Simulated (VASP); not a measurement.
A run of VASP 6.6.1:

INCAR

```
SYSTEM = Al3GaN4
ALGO     = Normal         ! electronic algorithm
EDIFF    = 1E-6           ! SCF threshold, eV
EDIFFG   = -0.01          ! ionic threshold
ENCUT    = 600            ! plane-wave cutoff, eV
GGA      = PS             ! functional
IBRION   = 2              ! ionic algorithm
ISIF     = 3              ! what is computed and relaxed
ISMEAR   = -1             ! smearing method
LASPH    = .True.         ! aspherical terms in the spheres
LCHARG   = .False.        ! write CHGCAR
LREAL    = .False.        ! projectors in reciprocal space
LWAVE    = .False.        ! write WAVECAR
NELM     = 80             ! most SCF steps
NSW      = 100            ! ionic steps
PREC     = Accurate       ! precision mode
SIGMA    = 0.03           ! smearing width, eV
```

Contents of KPOINTS:

```
k-points
0
Gamma
  6 6 4
  0 0 0
```

File POSCAR:

```
Al3GaN4
1.0
    3.1166594900      0.0000000000      0.0000000000
    0.0000000000      3.1166594900      0.0000000000
    0.0000000000      0.0000000000      8.7711237800
Al Ga N
3 1 4
Direct
    0.5000000000      0.5000000000      0.7543159800
    0.0000000000      0.0000000000      0.5000000000
    0.5000000000      0.5000000000      0.2456840200
    0.0000000000      0.0000000000      0.0000000000
    0.0000000000      0.0000000000      0.2496591400
    0.5000000000      0.5000000000      0.0000000000
    0.0000000000      0.0000000000      0.7503408600
    0.5000000000      0.5000000000      0.5000000000
```

Potentials or basis: VASP PAW PBE potentials, release 64 (Al, Ga_d, N).

Run with:

```bash
$ cat potpaw_PBE.64/Al/POTCAR potpaw_PBE.64/Ga_d/POTCAR potpaw_PBE.64/N/POTCAR > POTCAR
$ mpirun -np 1 vasp_std > vasp.out
```

Hardware: 1 thread of AMD EPYC 7R43 64-Core Processor (Zen 3) (shared host).

Question: Estimate the wall time of this run.

Answer: Run time: 13 min on 1 thread of AMD EPYC 7R43 64-Core Processor (Zen 3) (shared host), peak memory 0.24 GiB. Counts: scf iterations 88, k points 30, ion steps 11.
